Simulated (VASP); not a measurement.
# Pb (Immm) in VASP: a series of runs

The runs below take Pb through single point, with PBEsol.

Everything below comes from runs of VASP 6.6.1. Logs are shortened: lines on timing, memory, paths and dates and some standing lists are left out, and cuts for length are marked.

## 1. The cell of the first run

It takes space group Immm (No. 71, orthorhombic). Conventional cell: a = 3.465 Å, b = 3.535 Å, c = 4.950 Å, α = 90.00°, β = 90.00°, γ = 90.00°. Pb (site symmetry mmm) has 12 Pb at 3.47 to 3.54 Å within 4.6 Å.

## 2. Single point, PBEsol

INCAR

```
SYSTEM = Pb
ALGO = Normal
EDIFF = 1E-6
ENCUT = 500
GGA = PS
GGA_COMPAT = .FALSE.
ISIF = 2
ISMEAR = -1
LASPH = .TRUE.
LCHARG = .TRUE.
LELF = .TRUE.
LREAL = .FALSE.
LVHAR = .TRUE.
LWAVE = .FALSE.
NBANDS = 13
NELM = 120
PREC = Accurate
SIGMA = 0.05
```

KPOINTS

```
k-points
0
G
  8 8 8
  0 0 0
```

POSCAR

```
Pb
1.0
   -0.0247502000      2.4750200000      2.4750200000
    2.4750200000     -0.0247502000      2.4750200000
    2.4502698000      2.4502698000      0.0000000000
Pb
1
Direct
    0.0000000000      0.0000000000      0.0000000000
```

Potentials or basis: VASP PAW PBE potentials, release 64 (Pb_d).

Command:

```sh
> cat potpaw_PBE.64/Pb_d/POTCAR > POTCAR
> mpirun -np 1 vasp_std > vasp.out
```

OUTCAR:

```text
SYSTEM = Pb
   EDIFF = 1E-6
   ENCUT = 500
   GGA = PS
   ISIF = 2
   ISMEAR = -1
   LASPH = .TRUE.
   LREAL = .FALSE.
   NELM = 120
   PREC = Accurate

 ion  position               nearest neighbor table
   1  0.000  0.000  0.000-

  LATTYP: Found a body centered orthorhombic cell.
 ALAT       =     3.4652047826
 B/A-ratio  =     1.0202020202
 C/A-ratio  =     1.4284985479

  Lattice vectors:

 A1 = (   0.0247502000,  -2.4750200000,  -2.4750200000)
 A2 = (  -0.0247502000,   2.4750200000,  -2.4750200000)
 A3 = (   2.4750200000,  -0.0247502000,   2.4750200000)

Analysis of symmetry for initial positions (statically):
=====================================================================
 Subroutine PRICEL returns:
 Original cell was already a primitive cell.

 Routine SETGRP: Setting up the symmetry group for a
 body centered orthorhombic supercell.

 Subroutine GETGRP returns: Found  8 space group operations
 (whereof  8 operations were pure point group operations)
 out of a pool of  8 trial point group operations.

The static configuration has the point symmetry D_2h.

Analysis of symmetry for dynamics (positions and initial velocities):
=====================================================================
 Subroutine PRICEL returns:
 Original cell was already a primitive cell.

 Routine SETGRP: Setting up the symmetry group for a
 body centered orthorhombic supercell.

 Subroutine GETGRP returns: Found  8 space group operations
 (whereof  8 operations were pure point group operations)
 out of a pool of  8 trial point group operations.

The dynamic configuration has the point symmetry D_2h.

 Subroutine INISYM returns: Found  8 space group operations
 (whereof  8 operations are pure point group operations),
 and found     1 'primitive' translations

----------------------------------------------------------------------------------------

                                     Primitive cell

  volume of cell :      30.3195

  direct lattice vectors                    reciprocal lattice vectors
    -0.024750200  2.475020000  2.475020000    -0.200018386  0.200018386  0.202018570
     2.475020000 -0.024750200  2.475020000     0.200018386 -0.200018386  0.202018570
     2.450269800  2.450269800  0.000000000     0.204059161  0.204059161 -0.202018570

  length of vectors
     3.500294355  3.500294355  3.465204783     0.347600650  0.347600650  0.352266639

  position of ions in fractional coordinates (direct lattice)
     0.000000000  0.000000000  0.000000000

  ion indices of the primitive-cell ions
   primitive index   ion index
                 1           1

----------------------------------------------------------------------------------------

 KPOINTS: k-points

Automatic generation of k-mesh.
 Grid dimensions read from file:
 generate k-points for:    8    8    8

 Generating k-lattice:

  Cartesian coordinates                     Fractional coordinates (reciprocal lattice)
    -0.025002298  0.025002298  0.025252321     0.125000000 -0.000000000  0.000000000
     0.025002298 -0.025002298  0.025252321    -0.000000000  0.125000000  0.000000000
     0.025507395  0.025507395 -0.025252321     0.000000000  0.000000000  0.125000000

  Length of vectors
     0.043450081  0.043450081  0.044033330

  Shift w.r.t. Gamma in fractional coordinates (k-lattice)
     0.000000000  0.000000000  0.000000000

 Subroutine IBZKPT returns following result:
 ===========================================

 Found     95 irreducible k-points:

 Following reciprocal coordinates:
            Coordinates               Weight
  0.000000  0.000000  0.000000      1.000000
  0.125000 -0.000000  0.000000      4.000000
  0.250000 -0.000000  0.000000      4.000000
  0.375000 -0.000000  0.000000      4.000000
  0.500000 -0.000000  0.000000      2.000000
  0.125000  0.125000  0.000000      2.000000
[... 16 lines left out ...]
  0.125000  0.000000  0.125000      4.000000
  0.250000  0.000000  0.125000      8.000000
 [... further k-points ...]
   k-points           NKPTS =     95   k-points in BZ     NKDIM =     95   number of bands    NBANDS=     13
   number of dos      NEDOS =    301   number of ions     NIONS =      1
   total plane-waves  NPLWV =  21952
   dimension x,y,z NGX =    28 NGY =   28 NGZ =   28
   dimension x,y,z NGXF=    56 NGYF=   56 NGZF=   56
   ions per type =               1
   NGX,Y,Z   is equivalent  to a cutoff of  13.30, 13.30, 13.43 a.u.
   NGXF,Y,Z  is equivalent  to a cutoff of  26.60, 26.60, 26.87 a.u.
 SYSTEM =  Pb
   PREC   = accura    normal or accurate (medium, high low for compatibility)
   ISTART =      0    job   : 0-new  1-cont  2-samecut
   ICHARG =      2    charge: 1-file 2-atom 10-const
   ISPIN  =      1    spin polarized calculation?
   LNONCOLLINEAR =      F non collinear calculations
   LSORBIT =      F    spin-orbit coupling
   LASPH  =      T    aspherical Exc in radial PAW
   ENCUT  =  500.0 eV  36.75 Ry    6.06 a.u.   6.38  6.38  6.32*2*pi/ulx,y,z
   NELM   =    120;   NELMIN=  2; NELMDL= -5     # of ELM steps
   EDIFF  = 0.1E-05   stopping-criterion for ELM
   LREAL  =      F    real-space projection
   EDIFFG = 0.1E-04   stopping-criterion for IOM
   NSW    =      0    number of steps for IOM
   IBRION =     -1    ionic relax: 0-MD 1-quasi-New 2-CG
   NFREE  =      0    steps in history (QN), initial steepest desc. (CG)
   ISIF   =      2    stress and relaxation
   ISYM   =      2    0-nonsym 1-usesym 2-fastsym
   POTIM  = 0.5000    time-step for ionic-motion
   TEBEG  =    0.0;   TEEND  =   0.0 temperature during run
   PSTRESS=    0.0 pullay stress
   NELECT =      14.0000    total number of electrons
   NUPDOWN=      -1.0000    fix difference up-down
   EMIN   =  10.00;   EMAX   =-10.00  energy-range for DOS
   EFERMI =   0.00;   METHOD = LEGACY
   ISMEAR =    -1;   SIGMA  =   0.05  broadening in eV -4-tet -1-fermi 0-gaus
   EFERMI_NEDOS =   21; number of points for ismear=-14 and -15
   IALGO  =     38    algorithm
   IMIX   =      4    mixing-type and parameters
     AMIX     =   0.40;   BMIX     =  1.00
     AMIX_MAG =   1.60;   BMIX_MAG =  1.00
  volume/ion in A,a.u.               =      30.32       204.61
  Fermi-wavevector in a.u.,A,eV,Ry     =   1.265348  2.391161 21.784360  1.601105
  Thomas-Fermi vector in A             =   2.398606
   LORBIT       =      0    0 simple, 1 ext, 2 COOP (PROOUT), +10 PAW based schemes
   GGA     = PS    functional components
   LHFCALC =     F    Hartree Fock is set to
   AEXX    =    0.0000 exact exchange contribution
   IVDW    =     0    specifies the selected vdW correction
   LEPSILON=     F    determine dielectric tensor
   LRPA    =     F    only Hartree local field effects (RPA)
 non-spin polarized calculation
  energy-cutoff  :      500.00
  volume of cell :       30.32
 maximum number of plane-waves:       781
 NGX is ok and might be reduce to    28

 number of electron      14.0000000 magnetization

 Free energy of the ion-electron system (eV)
  ---------------------------------------------------
  ext. energy  EPLUGINS =         0.00000000
  ---------------------------------------------------
  free energy    TOTEN  =        -4.01361959 eV

  energy without entropy =       -4.01053937  energy(sigma->0) =       -4.01207948

 E-fermi :   7.0640     XC(G=0): -10.3402

 val. band max:        7.0193955854   @ k =   0.3750   0.3750   0.1250
 cond. band min:       7.1391734713   @ k =  -0.2500   0.0000   0.3750
 fundamental gap:      0.1197778859
 Fermi energy:         7.0640162569

 k-point     1 :       0.0000    0.0000    0.0000
  band No.  band energies     occupation
      1      -9.8899      2.00000
      2      -9.8815      2.00000
      3      -9.8698      2.00000
      4      -9.7377      2.00000
      5      -9.7373      2.00000
      6      -4.6659      2.00000
      7      14.2940      0.00000
      8      14.4930      0.00000
      9      14.7427      0.00000
     10      16.8914      0.00000
     11      18.3595      0.00000
     12      19.3449      0.00000
     13      19.6500      0.00000

 k-point     2 :       0.1250   -0.0000    0.0000
  band No.  band energies     occupation
      1      -9.8875      2.00000
      2      -9.8680      2.00000
      3      -9.8505      2.00000
      4      -9.7357      2.00000
      5      -9.7355      2.00000
      6      -4.3694      2.00000
      7      11.5515      0.00000
      8      14.1076      0.00000
      9      14.3829      0.00000
     10      16.5051      0.00000
     11      19.5319      0.00000
     12      20.1921      0.00000
     13      20.4225      0.00000

 k-point     3 :       0.2500   -0.0000    0.0000
  band No.  band energies     occupation
      1      -9.8936      2.00000
      2      -9.8561      2.00000
      3      -9.8361      2.00000
      4      -9.7020      2.00000
      5      -9.6981      2.00000
      6      -3.4862      2.00000
      7       7.7317      0.00000
      8      13.4753      0.00000
      9      13.6696      0.00000
     10      16.1815      0.00000
     11      18.6459      0.00000
     12      19.4500      0.00000
     13      19.5976      0.00000
[... 305 lines left out ...]
 k-point    23 :       0.1250    0.0000    0.1250
  band No.  band energies     occupation
      1      -9.9053      2.00000
      2      -9.8380      2.00000
      3      -9.8359      2.00000
      4      -9.7636      2.00000
      5      -9.7198      2.00000
      6      -4.2643      2.00000
      7      12.4725      0.00000
      8      13.0910      0.00000
      9      13.1443      0.00000
     10      15.8818      0.00000
     11      18.1756      0.00000
     12      20.9808      0.00000
     13      21.0778      0.00000

 k-point    24 :       0.2500    0.0000    0.1250
  band No.  band energies     occupation
      1      -9.9149      2.00000
      2      -9.8234      2.00000
      3      -9.8068      2.00000
      4      -9.7584      2.00000
      5      -9.6855      2.00000
      6      -3.5793      2.00000
      7       9.0838      0.00000
      8      12.2043      0.00000
      9      12.6710      0.00000
     10      16.0008      0.00000
     11      17.2804      0.00000
     12      20.8240      0.00000
     13      21.4840      0.00000

 [... further k-points ...]

------------------------ aborting loop because EDIFF is reached ----------------------------------------

  FORCE on cell =-STRESS in cart. coord.  units (eV):
  Direction    XX          YY          ZZ          XY          YZ          ZX
  --------------------------------------------------------------------------------------
  -------------------------------------------------------------------------------------
  Total       -0.0621635     -0.0621635     -0.0813087      0.1012913      0.0000000      0.0000000
  in kB       -3.2849115     -3.2849115     -4.2966019      5.3525404      0.0000000      0.0000000
  external PRESSURE =      -3.6221417 kB  Pullay stress =       0.0000000 kB

 VOLUME and BASIS-vectors are now :
 -----------------------------------------------------------------------------
  energy-cutoff  :      500.00
  volume of cell :       30.32
      direct lattice vectors                 reciprocal lattice vectors
    -0.024750200  2.475020000  2.475020000    -0.200018386  0.200018386  0.202018570
     2.475020000 -0.024750200  2.475020000     0.200018386 -0.200018386  0.202018570
     2.450269800  2.450269800  0.000000000     0.204059161  0.204059161 -0.202018570

 POSITION                                       TOTAL-FORCE (eV/Angst)
 -----------------------------------------------------------------------------------
      0.00000      0.00000      0.00000        -0.000000     -0.000000      0.000000
 -----------------------------------------------------------------------------------
    total drift:                               -0.000000     -0.000000     -0.000000

  FREE ENERGIE OF THE ION-ELECTRON SYSTEM (eV)
  ---------------------------------------------------
  free  energy   TOTEN  =        -4.0136195876 eV

  energy  without entropy=       -4.0105393658  energy(sigma->0) =       -4.01207948
```

Run time: 59 s. Hardware: 1 thread of Intel Xeon 8259CL, shared host; peak memory 0.18 GiB.

What came out:

```yaml
Free_energy: -4.0136 eV
Pressure: -0.4 GPa
Band_gap_on_the_k_mesh: zero (bands 7 and 8 overlap by 8.57 eV)
```

Stress tensor (GPa, compression positive):
```
-0.33  0.54  0.00
 0.54 -0.33  0.00
 0.00  0.00 -0.43
```

Caveat: the PAW data sets were made with another functional, which shifts forces and pressure a little; spin-orbit coupling is left out, which moves the levels of the heavy elements.

## 3. Single point, PBEsol

INCAR

```
PREC     = Accurate       # precision mode
ENCUT    = 500            # plane-wave cutoff, eV
EDIFF    = 1E-6           # SCF threshold, eV
ISMEAR   = -1             # smearing method
SIGMA    = 0.05           # smearing width, eV
LREAL    = False          # projectors in reciprocal space
LASPH    = True           # aspherical terms in the spheres
NELM     = 120            # most SCF steps
ALGO     = Normal         # electronic algorithm
ISIF     = 2              # what is computed and relaxed
LWAVE    = False          # write WAVECAR
LCHARG   = True           # write CHGCAR
GGA      = PS             # functional
LELF     = True           # ELF
LVHAR    = True         
NBANDS   = 13             # bands
GGA_COMPAT= False
```

KPOINTS

```
Automatic mesh
0
Gamma
  8 8 8
```

POSCAR

```
Pb
1.0
    0.0123751000      2.4750200000      2.4750200000
    2.4750200000      0.0123751000      2.4750200000
    2.4873951000      2.4873951000      0.0000000000
Pb
1
Direct
    0.0000000000      0.0000000000      0.0000000000
```

Potentials or basis: VASP PAW PBE potentials, release 64 (Pb_d).

Command:

```sh
> cat potpaw_PBE.64/Pb_d/POTCAR > POTCAR
> mpirun -np 1 vasp_std > vasp.out
```

Wall time 51 s (1 thread of Intel Xeon 8259CL, shared host); peak memory 0.18 GiB.

Results (log left out):

```
Free energy            : -4.0144 eV
Pressure               : -0.4 GPa
Band gap on the k mesh : zero (bands 7 and 8 overlap by 8.68 eV)
```

Stress tensor (GPa, compression positive):
```
-0.35 -0.28  0.00
-0.28 -0.35  0.00
 0.00  0.00 -0.38
```

Levels at points of the mesh, in eV from the Fermi level:
```tsv
k point	band 5	band 6	band 7	band 8	band 9	band 10
(0.00, 0.00, 0.00)	-16.80	-11.72	7.35	7.45	7.57	9.81
(0.50, 0.00, 0.00)	-16.66	-8.05	-4.17	5.54	5.59	9.24
(0.50, 0.50, 0.00)	-16.62	-6.68	-3.24	1.97	2.20	5.40
(0.00, 0.00, 0.50)	-16.66	-8.13	-4.19	5.65	5.70	9.30
(0.50, 0.00, 0.50)	-16.62	-6.68	-3.24	2.08	2.08	5.41
```

Caveat: the PAW data sets were made with another functional, which shifts forces and pressure a little; spin-orbit coupling is left out, which moves the levels of the heavy elements.

## 4. Single point, PBEsol

INCAR

```
  PREC = Accurate
  ENCUT = 500
  EDIFF = 1E-6
  ISMEAR = -1
  SIGMA = 0.05
  LREAL = False
  LASPH = True
  NELM = 120
  ALGO = Normal
  ISIF = 2
  LWAVE = False
  LCHARG = False
  GGA = PS
  NBANDS = 13
  GGA_COMPAT = False
```

KPOINTS

```
regular mesh
0
Gamma
  8 8 8
```

POSCAR

```
Pb
1.0
    0.0247502000      2.4750200000      2.4750200000
    2.4750200000      0.0247502000      2.4750200000
    2.4997702000      2.4997702000      0.0000000000
Pb
1
Direct
    0.0000000000      0.0000000000      0.0000000000
```

Command:

```sh
> cat potpaw_PBE.64/Pb_d/POTCAR > POTCAR
> mpirun -np 1 vasp_std > vasp.out
```

It took 51 s on 1 thread of Intel Xeon 8259CL, shared host; peak memory 0.17 GiB.

It converged, with:

| Property | Result |
| --- | --- |
| Free energy | -4.0136 eV |
| Pressure | -0.4 GPa |
| Band gap on the k mesh | zero (bands 7 and 8 overlap by 8.57 eV) |

Stress tensor (GPa, compression positive):
```
-0.33 -0.54  0.00
-0.54 -0.33  0.00
 0.00  0.00 -0.43
```

Levels at points of the mesh, in eV from the Fermi level:
| k point | band 4 | band 5 | band 6 | band 7 | band 8 | band 9 | band 10 | band 11 |
| --- | --- | --- | --- | --- | --- | --- | --- | --- |
| (0.00, 0.00, 0.00) | -16.80 | -16.80 | -11.73 | 7.23 | 7.43 | 7.68 | 9.83 | 11.30 |
| (0.50, 0.00, 0.00) | -16.67 | -16.66 | -8.01 | -4.16 | 5.46 | 5.54 | 9.21 | 9.37 |
| (0.50, 0.50, 0.00) | -16.63 | -16.63 | -6.69 | -3.25 | 1.85 | 2.32 | 5.37 | 6.73 |
| (0.00, 0.00, 0.50) | -16.68 | -16.66 | -8.18 | -4.21 | 5.67 | 5.78 | 9.33 | 9.63 |
| (0.50, 0.00, 0.50) | -16.63 | -16.63 | -6.68 | -3.25 | 2.08 | 2.08 | 5.40 | 6.69 |

Caveat: the PAW data sets were made with another functional, which shifts forces and pressure a little; spin-orbit coupling is left out, which moves the levels of the heavy elements.

## 5. Single point, PBEsol

INCAR

```
SYSTEM = Pb
PREC     = Accurate       ! precision mode
ENCUT    = 500            ! plane-wave cutoff, eV
EDIFF    = 1E-6           ! SCF threshold, eV
ISMEAR   = -1             ! smearing method
SIGMA    = 0.05           ! smearing width, eV
LREAL    = .False.        ! projectors in reciprocal space
LASPH    = .True.         ! aspherical terms in the spheres
NELM     = 120            ! most SCF steps
ALGO     = Normal         ! electronic algorithm
ISIF     = 2              ! what is computed and relaxed
LWAVE    = .False.        ! write WAVECAR
LCHARG   = .False.        ! write CHGCAR
GGA      = PS             ! functional
NBANDS   = 13             ! bands
GGA_COMPAT= .False.
```

KPOINTS

```
Automatic mesh
0
Gamma
  8 8 8
  0 0 0
```

POSCAR

```
Pb
1.0
    0.0495004000      2.4750200000      2.4750200000
    2.4750200000      0.0495004000      2.4750200000
    2.5245204000      2.5245204000      0.0000000000
Pb
1
Direct
    0.0000000000      0.0000000000      0.0000000000
```

Command:

```sh
> cat potpaw_PBE.64/Pb_d/POTCAR > POTCAR
> mpirun -np 1 vasp_std > vasp.out
```

Run time: 49 s. Hardware: 1 thread of Intel Xeon 8259CL, shared host; peak memory 0.18 GiB.

The run converged. Its results:

```
Free energy            : -4.0109 eV
Pressure               : -0.4 GPa
Band gap on the k mesh : zero (bands 7 and 8 overlap by 8.35 eV)
```

Stress tensor (GPa, compression positive):
```
-0.27 -0.87  0.00
-0.87 -0.27  0.00
 0.00  0.00 -0.64
```

Levels at points of the mesh, in eV from the Fermi level:
| k point | band 3 | band 4 | band 5 | band 6 | band 7 | band 8 | band 9 | band 10 | band 11 | band 12 |
| --- | --- | --- | --- | --- | --- | --- | --- | --- | --- | --- |
| (0.00, 0.00, 0.00) | -16.94 | -16.82 | -16.82 | -11.75 | 7.00 | 7.35 | 7.89 | 9.88 | 11.13 | 12.03 |
| (0.50, 0.00, 0.00) | -16.93 | -16.69 | -16.67 | -7.94 | -4.16 | 5.29 | 5.45 | 9.16 | 9.22 | 10.85 |
| (0.50, 0.50, 0.00) | -16.69 | -16.65 | -16.65 | -6.72 | -3.27 | 1.60 | 2.54 | 5.26 | 6.83 | 18.32 |
| (0.00, 0.00, 0.50) | -16.93 | -16.70 | -16.68 | -8.29 | -4.25 | 5.71 | 5.93 | 9.40 | 9.72 | 11.26 |
| (0.50, 0.00, 0.50) | -16.70 | -16.65 | -16.64 | -6.69 | -3.27 | 2.06 | 2.07 | 5.39 | 6.67 | 18.19 |

Caveat: the PAW data sets were made with another functional, which shifts forces and pressure a little; spin-orbit coupling is left out, which moves the levels of the heavy elements.

## 6. Summary

| cell | gap on the mesh (eV) | pressure (GPa) |
| --- | --- | --- |
| a = 3.500, b = 3.500, c = 3.465 Å, angles 60.3, 60.3, 60.7°, 1 atom | none | -0.4 |
| a = 3.500, b = 3.500, c = 3.518 Å, angles 59.8, 59.8, 59.7°, 1 atom | none | -0.4 |
| a = 3.500, b = 3.500, c = 3.535 Å, angles 59.7, 59.7, 59.3°, 1 atom | none | -0.4 |
| a = 3.501, b = 3.501, c = 3.570 Å, angles 59.3, 59.3, 58.7°, 1 atom | none | -0.4 |

Alike in all rows: task single point; level PBEsol; potentials or basis VASP PAW PBE potentials, release 64 (Pb_d); no spin polarisation; k mesh 8 × 8 × 8; cutoff (eV) 500; smearing fermi-dirac 0.05 eV.

Caveats: the PAW data sets were made with another functional, which shifts forces and pressure a little; spin-orbit coupling is left out, which moves the levels of the heavy elements.

Absolute energies hang on the potentials; compare differences alone.

The gap in the log of VASP goes by the Fermi energy; the results here count the filled bands.